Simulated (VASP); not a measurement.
Pb:

```
Pb
1.0
     3.31917   -2.19371    0.00000
     3.31917    2.19371    0.00000
     0.00000    0.00000    8.94871
Pb
4
Direct
  0.85000 0.15000 0.11700
  0.65000 0.35000 0.61700
  0.15000 0.85000 0.88300
  0.35000 0.65000 0.38300
```

| Property | Result |
| --- | --- |
| Program | VASP 6.6.1 |
| Task | relaxation of cell and atoms |
| Functional | PBEsol |
| Potentials or basis | VASP PAW PBE potentials, release 64 (Pb_d) |
| Cutoff | 600 eV |
| k mesh | 6 × 6 × 2 |
| Occupations | gaussian, width 0.1 eV |
| Spin | no spin polarisation |

At the start: pressure 8.6 GPa; volume 32.58 Å³/atom.

Question: Where does the relaxation end?

Answer: Over 34 steps the energy falls by 855.4 meV/atom and the volume is 30.12 Å³/atom (-7.5 %); space group Cmce (No. 64, to 0.1 Å) before, Fmmm (No. 69, to 0.1 Å).

The path:
| step | energy change (eV) | largest force (eV/Å) | pressure (GPa) | volume (Å³) |
| --- | --- | --- | --- | --- |
| 1 | 0.0000 | 5.6229 | 8.57 | 130.32 |
| 2 | -2.1282 | 0.0013 | -5.77 | 163.53 |
| 3 | -2.3763 | 0.3793 | -3.97 | 149.30 |
| 4 | -2.8829 | 0.2693 | -1.68 | 133.37 |
| 5 | -3.0307 | 0.4411 | 0.85 | 124.18 |
| 6 | -3.0381 | 0.5209 | 1.85 | 121.54 |
| 7 | -3.2165 | 0.4218 | 1.68 | 119.95 |
| 8 | -3.2370 | 0.3427 | 2.14 | 118.23 |
| 9 | -3.2483 | 0.3600 | 1.85 | 118.82 |
| 10 | -3.2891 | 0.1540 | -1.07 | 125.89 |
| 11 | -3.2924 | 0.1930 | -0.55 | 124.29 |
| 12 | -3.3083 | 0.1490 | -0.31 | 123.60 |
| 13 | -3.3223 | 0.1373 | 0.11 | 122.16 |
| 14 | -3.3284 | 0.1300 | -0.08 | 122.47 |
| 15 | -3.3412 | 0.1277 | -0.63 | 123.43 |
| 16 | -3.3444 | 0.1327 | -1.53 | 125.35 |
| 17 | -3.3466 | 0.1315 | -1.20 | 124.61 |
| 18 | -3.3480 | 0.1307 | -1.19 | 124.52 |
| 19 | -3.3520 | 0.1314 | -1.09 | 124.27 |
| 20 | -3.3595 | 0.1333 | -0.86 | 123.75 |
| 21 | -3.3734 | 0.1380 | -0.71 | 122.73 |
| 22 | -3.3936 | 0.1702 | 0.06 | 120.68 |
| 23 | -3.3939 | 0.1881 | 0.38 | 120.14 |
| 24 | -3.3941 | 0.1780 | 0.18 | 120.43 |
| 25 | -3.3994 | 0.1705 | 0.17 | 120.43 |
| 26 | -3.4081 | 0.1568 | 0.14 | 120.43 |
| 27 | -3.4082 | 0.1410 | 0.15 | 120.39 |
| 28 | -3.4113 | 0.1459 | 0.13 | 120.41 |
| 29 | -3.4113 | 0.1443 | 0.16 | 120.41 |
| 30 | -3.4145 | 0.1185 | -0.07 | 120.81 |
| 31 | -3.4174 | 0.0751 | -0.37 | 121.47 |
| 32 | -3.4177 | 0.0595 | -0.50 | 121.74 |
| 33 | -3.4199 | 0.0404 | -0.35 | 121.27 |
| 34 | -3.4214 | 0.0009 | -0.07 | 120.49 |

Final structure:
```yaml
crystal:
  lattice:
    - [2.59882, -2.35332, 0.00000]
    - [2.59882, 2.35332, 0.00000]
    - [0.00000, 0.00000, 9.85086]
  atoms:
    - { symbol: Pb, position: [0.74991, 0.25009, 0.12496] }
    - { symbol: Pb, position: [0.75009, 0.24991, 0.62496] }
    - { symbol: Pb, position: [0.25009, 0.74991, 0.87504] }
    - { symbol: Pb, position: [0.24991, 0.75009, 0.37504] }
```

Caveat: the PAW data sets were made with another functional, which shifts forces and pressure a little.

Timing: the PBEsol cell relaxation behind this (4 atoms in its input) needed 47 min of wall time on one MPI rank of Intel Xeon Platinum 8559C (Emerald Rapids). Launch command: `mpirun -np 1 vasp_std > vasp.out`. The host was shared with other jobs.
